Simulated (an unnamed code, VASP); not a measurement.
**Two plane-wave programs on InSb**

INCAR

```
SYSTEM = InSb
PREC = Accurate
ENCUT = 520
EDIFF = 1E-6
ISMEAR = 0
SIGMA = 0.15
LREAL = .FALSE.
LASPH = .TRUE.
NELM = 100
ALGO = Normal
ISIF = 2
LWAVE = .FALSE.
LCHARG = .TRUE.
GGA = PS
LELF = .TRUE.
LVHAR = .TRUE.
NBANDS = 16
```

File KPOINTS:

```
Automatic mesh
0
G
  12 12 12
  0 0 0
```

POSCAR

```
InSb
1.0
    3.3792911500      0.0000000000      0.0000000000
    0.0000000000      3.3792911500      0.0000000000
    0.0000000000      0.0000000000      3.8076520000
In Sb
1 1
Direct
    0.0000000000      0.0000000000      0.0000000000
    0.5000000000      0.5000000000      0.5000000000
```

Input for the unnamed code:

```yaml
crystal:
  lattice:
    - [3.37929115, 0.0, 0.0]
    - [0.0, 3.37929115, 0.0]
    - [0.0, 0.0, 3.807652]
  atoms:
    - { symbol: In, position: [0.0, 0.0, 0.0] }
    - { symbol: Sb, position: [0.5, 0.5, 0.5] }
basis:
  ecutwfc: 420
kpoints:
  mp_grid: { grid: [12, 12, 12] }
hamiltonian:
  xc: pbesol
scf:
  occupations: { method: gaussian, width: 0.15 }
output:
  forces: true
  stress: true
  eigenvalues: true
```

Change from the starting cell: strain -0.1125 x Voigt [1, 1, 0, 0, 0, 0], atoms carried along.

Alike in both runs: task single point; functional PBEsol; k mesh 12 × 12 × 12; occupations gaussian, width 0.15 eV; no spin polarisation.

|  | VASP | unnamed code |
| --- | --- | --- |
| version | VASP 6.6.1 | unnamed code |
| potentials or method | VASP PAW PBE potentials, release 64 (In_d, Sb) | scalar-relativistic, plane waves, PAW |
| plane-wave cutoff (eV) | 520 | 420 |
| valence electrons in the cell | 18 | 28 |

The unnamed code gave:

```
gap on the k mesh at the Fermi level (eV)                     : none
pressure (GPa)                                                : 15.2
traceless stress, the component that is largest in VASP (GPa) : -1.51
```

Q: Which values does VASP return?

A: gap on the k mesh at the Fermi level (eV): none; pressure (GPa): 15.4; traceless stress, the component that is largest in VASP (GPa): -1.54.

VASP's potentials were made for PBE, not for PBEsol. A gap of «none» marks a metal or a gap that the smearing closes. The functional is the same, so the differences come from potentials, cutoffs and numerics. VASP's potentials hold 18 valence electrons a cell and the unnamed code's 28, so a difference there can come from the potentials and not from the codes.

Neither program's run includes spin-orbit coupling.
